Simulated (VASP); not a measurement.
Set up this calculation in VASP 6.6.1, as the native input.

- Task: single point
- Functional: PBE
- Potentials or basis: VASP PAW PBE potentials, release 64 (Sc_sv, Al, N)
- Cutoff: 520 eV
- k mesh: 12 × 12 × 4
- Occupations: gaussian, width 0.01 eV
- Spin: no spin polarisation
- Dipole correction: no
- Further INCAR settings: ALGO = Normal; EDIFF = 1e-06; NBANDS = 56

The structure of Sc5AlN6 lies in POSCAR:

```
Sc5AlN6
1.0
    3.1471206067      0.0000000000      0.0000000000
   -1.5735603034      2.7254863942      0.0000000000
    0.0000000000      0.0000000000     15.3617850000
Sc Al N
5 1 6
Direct
    0.3333333333      0.6666666667      0.8294800000
    0.6666666667      0.3333333333      0.6587430000
    0.3333333333      0.6666666667      0.3412570000
    0.6666666667      0.3333333333      0.1705200000
    0.0000000000      0.0000000000      0.0000000000
    0.0000000000      0.0000000000      0.5000000000
    0.0000000000      0.0000000000      0.7441590000
    0.3333333333      0.6666666667      0.5736770000
    0.6666666667      0.3333333333      0.4263230000
    0.0000000000      0.0000000000      0.2558410000
    0.3333333333      0.6666666667      0.0852740000
    0.6666666667      0.3333333333      0.9147260000
```

These files were run (other wordings do the same):

INCAR

```
SYSTEM = Sc5AlN6
PREC = Accurate
ENCUT = 520
EDIFF = 1E-6
ISMEAR = 0
SIGMA = 0.01
LREAL = .False.
LASPH = .True.
NELM = 60
ALGO = Normal
ISIF = 2
LWAVE = .False.
LCHARG = .False.
GGA = PE
NBANDS = 56
```

KPOINTS

```
Automatic mesh
0
Gamma
  12 12 4
  0 0 0
```

Potentials or basis: VASP PAW PBE potentials, release 64 (Sc_sv, Al, N).

The run is started by

```sh
$ cat potpaw_PBE.64/Sc_sv/POTCAR potpaw_PBE.64/Al/POTCAR potpaw_PBE.64/N/POTCAR > POTCAR
$ mpirun -np 1 vasp_std > vasp.out
```

Results of the run:

| Item | Value |
| --- | --- |
| Pressure | 0.8 GPa |
| Largest force | 0.057 eV/Å |
| Band gap on the k mesh | 0.12 eV (least direct gap 1.19 eV) |

Caveat: semilocal functionals underestimate gaps, and a narrow one can read as zero.

Wall time 16 min on 1 thread of AMD EPYC (Zen 3) (shared host), peak memory 0.48 GiB.
